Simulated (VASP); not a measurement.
Here is a VASP 6.6.1 calculation.

INCAR

```
SYSTEM = Gd
PREC     = Accurate       ! precision mode
ENCUT    = 600            ! plane-wave cutoff, eV
EDIFF    = 1E-6           ! SCF threshold, eV
ISMEAR   = -1             ! smearing method
SIGMA    = 0.06122561905347299 ! smearing width, eV
LREAL    = .False.        ! projectors in reciprocal space
LASPH    = .True.         ! aspherical terms in the spheres
NELM     = 200            ! most SCF steps
ALGO     = Normal         ! electronic algorithm
ISIF     = 2              ! what is computed and relaxed
LWAVE    = .False.        ! write WAVECAR
LCHARG   = .False.        ! write CHGCAR
GGA      = PE             ! functional
NBANDS   = 15             ! bands
GGA_COMPAT= .False.      
LMAXMIX  = 6              ! l up to which the mixer works
```

Contents of KPOINTS:

```
Automatic mesh
0
Gamma
  20 20 20
  0 0 0
```

File POSCAR:

```
Gd
1.0
    0.0000000000      2.4090675502      2.4090675502
    2.4090675502      0.0000000000      2.4090675502
    2.4090675502      2.4090675502      0.0000000000
Gd
1
Direct
    0.0000000000      0.0000000000      0.0000000000
```

Potentials or basis: VASP PAW PBE potentials, release 64 (Gd).

The run is started by

```bash
$ cat potpaw_PBE.64/Gd/POTCAR > POTCAR
$ mpirun -np 1 vasp_std > vasp.out
```

(1) Estimate the pressure.

(2) Estimate the band gap on the k mesh.

Results:

(1) 0.3 GPa.

(2) zero (bands 9 and 10 overlap by 0.11 eV).

Caveat: spin-orbit coupling is left out, which moves the levels of the heavy elements; the run has no spin polarisation; semilocal functionals describe open f shells poorly, which spoils levels, moments and volumes.

The PBE single point behind this took 9.7 min of wall time on one MPI rank of Intel Xeon 8259CL. The host was shared, so the time is rough.
